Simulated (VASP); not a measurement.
# GaAs in VASP: single point with PBE

Aim: the single point of GaAs with PBE.

Everything below comes from runs of VASP 6.6.1. Logs are shortened: lines on timing, memory, paths and dates and some standing lists are left out, and cuts for length are marked.

## Step 1: The cell of the first run

The typed cell holds 2 atoms: a = 4.063 Å, b = 4.062 Å, c = 4.062 Å, α = 60.01°, β = 59.99°, γ = 59.99°.

## Step 2: Single point, PBE

File INCAR:

```
  ALGO = Normal
  EDIFF = 1E-6
  ENCUT = 500
  GGA = PE
  GGA_COMPAT = False
  ISIF = 2
  ISMEAR = 0
  LASPH = True
  LCHARG = True
  LELF = True
  LREAL = False
  LVHAR = True
  LWAVE = False
  NBANDS = 16
  NELM = 120
  PREC = Accurate
  SIGMA = 0.03
```

File KPOINTS:

```
k-points
0
Gamma
  10 10 10
```

File POSCAR:

```
GaAs
1.0
    0.0000536165      2.8731296444      2.8732290177
    2.8717565469      0.0000960247      2.8731983351
    2.8714479636      2.8727701737      0.0004168510
Ga As
1 1
Direct
    0.0000001281      0.0000025712     -0.0000124520
    0.7499998719      0.7499974288      0.7500124520
```

Potentials or basis: VASP PAW PBE potentials, release 64 (Ga_d, As).

On the command line:

```sh
> cat potpaw_PBE.64/Ga_d/POTCAR potpaw_PBE.64/As/POTCAR > POTCAR
> mpirun -np 1 vasp_std > vasp.out
```

OUTCAR:

```text
EDIFF = 1E-6
   ENCUT = 500
   GGA = PE
   ISIF = 2
   ISMEAR = 0
   LASPH = True
   LREAL = False
   NELM = 120
   PREC = Accurate

 ion  position               nearest neighbor table
   1  0.000  0.000  1.000-   2 2.49   2 2.49   2 2.49   2 2.49
   2  0.750  0.750  0.750-   1 2.49   1 2.49   1 2.49   1 2.49

  LATTYP: Found a triclinic cell.
 ALAT       =     4.0617757265
 B/A-ratio  =     1.4139507693
 C/A-ratio  =     1.0003726084
 COS(alpha) =     0.0000283065
 COS(beta)  =     0.5001883243
 COS(gamma) =     0.7069115573

  Lattice vectors:

 A1 = (  -2.8714479636,  -2.8727701737,  -0.0004168510)
 A2 = (  -5.7431508940,   0.0002634460,  -0.0003861684)
 A3 = (  -0.0000536165,  -2.8731296444,  -2.8732290177)

Analysis of symmetry for initial positions (statically):
=====================================================================
 Subroutine PRICEL returns:
 Original cell was already a primitive cell.

 Routine SETGRP: Setting up the symmetry group for a
 triclinic supercell.

 Subroutine GETGRP returns: Found  1 space group operations
 (whereof  1 operations were pure point group operations)
 out of a pool of  2 trial point group operations.

The static configuration has the point symmetry C_1 .

Analysis of symmetry for dynamics (positions and initial velocities):
=====================================================================
 Subroutine PRICEL returns:
 Original cell was already a primitive cell.

 Routine SETGRP: Setting up the symmetry group for a
 triclinic supercell.

 Subroutine GETGRP returns: Found  1 space group operations
 (whereof  1 operations were pure point group operations)
 out of a pool of  2 trial point group operations.

The dynamic configuration has the point symmetry C_1 .

 Subroutine INISYM returns: Found  1 space group operations
 (whereof  1 operations are pure point group operations),
 and found     1 'primitive' translations

----------------------------------------------------------------------------------------

                                     Primitive cell

  volume of cell :      47.4032

  direct lattice vectors                    reciprocal lattice vectors
     0.000053616  2.873129644  2.873229018    -0.174124166  0.174018772  0.174030974
     2.871756547  0.000096025  2.873198335     0.174100761 -0.174045883  0.174036615
     2.871447964  2.872770174  0.000416851     0.174140135  0.174061338 -0.174058568

  length of vectors
     4.063289178  4.062296684  4.061775726     0.301477260  0.301482649  0.301526982

  position of ions in fractional coordinates (direct lattice)
     0.000000128  0.000002571  0.999987548
     0.749999872  0.749997429  0.750012452

  ion indices of the primitive-cell ions
   primitive index   ion index
                 1           1
                 2           2

----------------------------------------------------------------------------------------

 KPOINTS: k-points

Automatic generation of k-mesh.
 Grid dimensions read from file:
 generate k-points for:   10   10   10

 Generating k-lattice:

  Cartesian coordinates                     Fractional coordinates (reciprocal lattice)
    -0.017412417  0.017401877  0.017403097     0.100000000  0.000000000  0.000000000
     0.017410076 -0.017404588  0.017403662     0.000000000  0.100000000  0.000000000
     0.017414013  0.017406134 -0.017405857    -0.000000000  0.000000000  0.100000000

  Length of vectors
     0.030147726  0.030148265  0.030152698

  Shift w.r.t. Gamma in fractional coordinates (k-lattice)
     0.000000000  0.000000000  0.000000000

 Subroutine IBZKPT returns following result:
 ===========================================

 Found    504 irreducible k-points:

 Following reciprocal coordinates:
            Coordinates               Weight
  0.000000  0.000000  0.000000      1.000000
  0.100000  0.000000  0.000000      2.000000
  0.100000  0.100000  0.100000      2.000000
  0.200000  0.000000  0.000000      2.000000
  0.200000  0.200000  0.200000      2.000000
  0.300000  0.000000  0.000000      2.000000
[... 16 lines left out ...]
 -0.400000  0.100000 -0.000000      2.000000
 -0.400000  0.500000 -0.400000      2.000000
 [... further k-points ...]
   k-points           NKPTS =    504   k-points in BZ     NKDIM =    504   number of bands    NBANDS=     16
   number of dos      NEDOS =    301   number of ions     NIONS =      2
   total plane-waves  NPLWV =  27000
   dimension x,y,z NGX =    30 NGY =   30 NGZ =   30
   dimension x,y,z NGXF=    60 NGYF=   60 NGZF=   60
   ions per type =               1   1
   NGX,Y,Z   is equivalent  to a cutoff of  12.27, 12.28, 12.28 a.u.
   NGXF,Y,Z  is equivalent  to a cutoff of  24.55, 24.55, 24.56 a.u.
 SYSTEM =  unknown system
   PREC   = accura    normal or accurate (medium, high low for compatibility)
   ISTART =      0    job   : 0-new  1-cont  2-samecut
   ICHARG =      2    charge: 1-file 2-atom 10-const
   ISPIN  =      1    spin polarized calculation?
   LNONCOLLINEAR =      F non collinear calculations
   LSORBIT =      F    spin-orbit coupling
   LASPH  =      T    aspherical Exc in radial PAW
   ENCUT  =  500.0 eV  36.75 Ry    6.06 a.u.   7.41  7.41  7.41*2*pi/ulx,y,z
   NELM   =    120;   NELMIN=  2; NELMDL= -5     # of ELM steps
   EDIFF  = 0.1E-05   stopping-criterion for ELM
   LREAL  =      F    real-space projection
   EDIFFG = 0.1E-04   stopping-criterion for IOM
   NSW    =      0    number of steps for IOM
   IBRION =     -1    ionic relax: 0-MD 1-quasi-New 2-CG
   NFREE  =      0    steps in history (QN), initial steepest desc. (CG)
   ISIF   =      2    stress and relaxation
   ISYM   =      2    0-nonsym 1-usesym 2-fastsym
   POTIM  = 0.5000    time-step for ionic-motion
   TEBEG  =    0.0;   TEEND  =   0.0 temperature during run
   PSTRESS=    0.0 pullay stress
   NELECT =      18.0000    total number of electrons
   NUPDOWN=      -1.0000    fix difference up-down
   EMIN   =  10.00;   EMAX   =-10.00  energy-range for DOS
   EFERMI =   0.00;   METHOD = LEGACY
   ISMEAR =     0;   SIGMA  =   0.03  broadening in eV -4-tet -1-fermi 0-gaus
   EFERMI_NEDOS =   21; number of points for ismear=-14 and -15
   IALGO  =     38    algorithm
   IMIX   =      4    mixing-type and parameters
     AMIX     =   0.40;   BMIX     =  1.00
     AMIX_MAG =   1.60;   BMIX_MAG =  1.00
  volume/ion in A,a.u.               =      23.70       159.95
  Fermi-wavevector in a.u.,A,eV,Ry     =   1.185486  2.240244 19.121324  1.405378
  Thomas-Fermi vector in A             =   2.321679
   LORBIT       =      0    0 simple, 1 ext, 2 COOP (PROOUT), +10 PAW based schemes
   GGA     = PE    functional components
   LHFCALC =     F    Hartree Fock is set to
   AEXX    =    0.0000 exact exchange contribution
   IVDW    =     0    specifies the selected vdW correction
   LEPSILON=     F    determine dielectric tensor
   LRPA    =     F    only Hartree local field effects (RPA)
 non-spin polarized calculation
 Gauss-broadening in eV      SIGMA  =   0.03
  energy-cutoff  :      500.00
  volume of cell :       47.40
 maximum number of plane-waves:      1243
 NGX is ok and might be reduce to    30

 number of electron      17.9999987 magnetization

 Free energy of the ion-electron system (eV)
  ---------------------------------------------------
  ext. energy  EPLUGINS =         0.00000000
  ---------------------------------------------------
  free energy    TOTEN  =        -8.27512146 eV

  energy without entropy =       -8.27512143  energy(sigma->0) =       -8.27512145

 E-fermi :   3.5766     XC(G=0):  -9.3737

 val. band max:        3.4931920826   @ k =   0.0000   0.0000   0.0000
 cond. band min:       3.6559472489   @ k =   0.0000   0.0000   0.0000
 fundamental gap:      0.1627551663
 Fermi energy:         3.5765796546

 k-point     1 :       0.0000    0.0000    0.0000
  band No.  band energies     occupation
      1     -11.2357      2.00000
      2     -11.2357      2.00000
      3     -11.2356      2.00000
      4     -11.1676      2.00000
      5     -11.1675      2.00000
      6      -8.8996      2.00000
[... 8 lines left out ...]
     15      13.4910      0.00000
     16      13.5000      0.00000

 k-point     2 :       0.1000    0.0000    0.0000
  band No.  band energies     occupation
      1     -11.2426      2.00000
      2     -11.2337      2.00000
      3     -11.2336      2.00000
      4     -11.1677      2.00000
      5     -11.1676      2.00000
      6      -8.7903      2.00000
[... 8 lines left out ...]
     15      12.8611      0.00000
     16      12.8676      0.00000

 k-point     3 :       0.1000    0.1000    0.1000
  band No.  band energies     occupation
      1     -11.2426      2.00000
      2     -11.2337      2.00000
      3     -11.2336      2.00000
      4     -11.1677      2.00000
      5     -11.1676      2.00000
      6      -8.7903      2.00000
[... 8 lines left out ...]
     15      12.8611      0.00000
     16      12.8677      0.00000

 k-point     4 :       0.2000    0.0000    0.0000
  band No.  band energies     occupation
      1     -11.2599      2.00000
      2     -11.2289      2.00000
      3     -11.2288      2.00000
      4     -11.1676      2.00000
      5     -11.1675      2.00000
      6      -8.4765      2.00000
[... 8 lines left out ...]
     15      12.3914      0.00000
     16      12.4245      0.00000
[... 324 lines left out ...]
 k-point    22 :       0.5000    0.4000    0.5000
  band No.  band energies     occupation
      1     -11.3018      2.00000
      2     -11.2181      2.00000
      3     -11.2165      2.00000
      4     -11.1667      2.00000
      5     -11.1639      2.00000
      6      -7.2352      2.00000
[... 8 lines left out ...]
     15      14.4940      0.00000
     16      15.1218      0.00000

 k-point    23 :      -0.4000    0.1000   -0.0000
  band No.  band energies     occupation
      1     -11.2998      2.00000
      2     -11.2181      2.00000
      3     -11.2176      2.00000
      4     -11.1659      2.00000
      5     -11.1652      2.00000
      6      -7.3173      2.00000
[... 8 lines left out ...]
     15      13.5257      0.00000
     16      14.8403      0.00000

 k-point    24 :      -0.4000    0.5000   -0.4000
  band No.  band energies     occupation
      1     -11.2998      2.00000
      2     -11.2181      2.00000
      3     -11.2176      2.00000
      4     -11.1658      2.00000
      5     -11.1652      2.00000
      6      -7.3174      2.00000
[... 8 lines left out ...]
     15      13.5258      0.00000
     16      14.8395      0.00000

 [... further k-points ...]

------------------------ aborting loop because EDIFF is reached ----------------------------------------

  FORCE on cell =-STRESS in cart. coord.  units (eV):
  Direction    XX          YY          ZZ          XY          YZ          ZX
  --------------------------------------------------------------------------------------
  -------------------------------------------------------------------------------------
  Total        0.0497241      0.0418328      0.0412175      0.0017062     -0.0027011     -0.0020864
  in kB        1.6806212      1.4139051      1.3931095      0.0576689     -0.0912940     -0.0705194
  external PRESSURE =       1.4958786 kB  Pullay stress =       0.0000000 kB

 VOLUME and BASIS-vectors are now :
 -----------------------------------------------------------------------------
  energy-cutoff  :      500.00
  volume of cell :       47.40
      direct lattice vectors                 reciprocal lattice vectors
     0.000053616  2.873129644  2.873229018    -0.174124166  0.174018772  0.174030974
     2.871756547  0.000096025  2.873198335     0.174100761 -0.174045883  0.174036615
     2.871447964  2.872770174  0.000416851     0.174140135  0.174061338 -0.174058568

 POSITION                                       TOTAL-FORCE (eV/Angst)
 -----------------------------------------------------------------------------------
      2.87142      2.87273      0.00042        -0.000498     -0.000212      0.000432
      4.30747      4.30953      4.31013         0.000498      0.000212     -0.000432
 -----------------------------------------------------------------------------------
    total drift:                               -0.000001     -0.000003      0.000001

  FREE ENERGIE OF THE ION-ELECTRON SYSTEM (eV)
  ---------------------------------------------------
  free  energy   TOTEN  =        -8.2751214611 eV

  energy  without entropy=       -8.2751214292  energy(sigma->0) =       -8.27512145
```

Run time: 9.7 min. Hardware: 1 thread of Oxide Virtual Turin-like, shared host; peak memory 0.44 GiB.

What came out:

```
Free energy            : -8.2751 eV
Pressure               : 0.1 GPa
Band gap on the k mesh : 0.16 eV
```

Levels at points of the mesh, in eV from the valence-band top:
```csv
k point,band 7,band 8,band 9,band 10,band 11,band 12
"(0.00, 0.00, 0.00)",0.00,0.00,0.00,0.16,3.71,3.71
"(0.50, 0.00, 0.00)",-6.39,-1.07,-1.07,0.87,4.61,4.62
"(0.50, 0.50, 0.50)",-6.39,-1.07,-1.07,0.87,4.61,4.62
"(0.00, 0.50, 0.00)",-6.39,-1.07,-1.07,0.87,4.61,4.62
"(0.50, 0.50, 0.00)",-6.60,-2.51,-2.51,1.55,1.67,9.79
"(0.50, 0.00, 0.50)",-6.60,-2.51,-2.51,1.55,1.67,9.79
"(0.00, 0.00, 0.50)",-6.39,-1.08,-1.07,0.87,4.61,4.62
"(0.00, 0.50, 0.50)",-6.60,-2.52,-2.52,1.55,1.67,9.79
```

Caveat: semilocal functionals underestimate gaps, and a narrow one can read as zero.
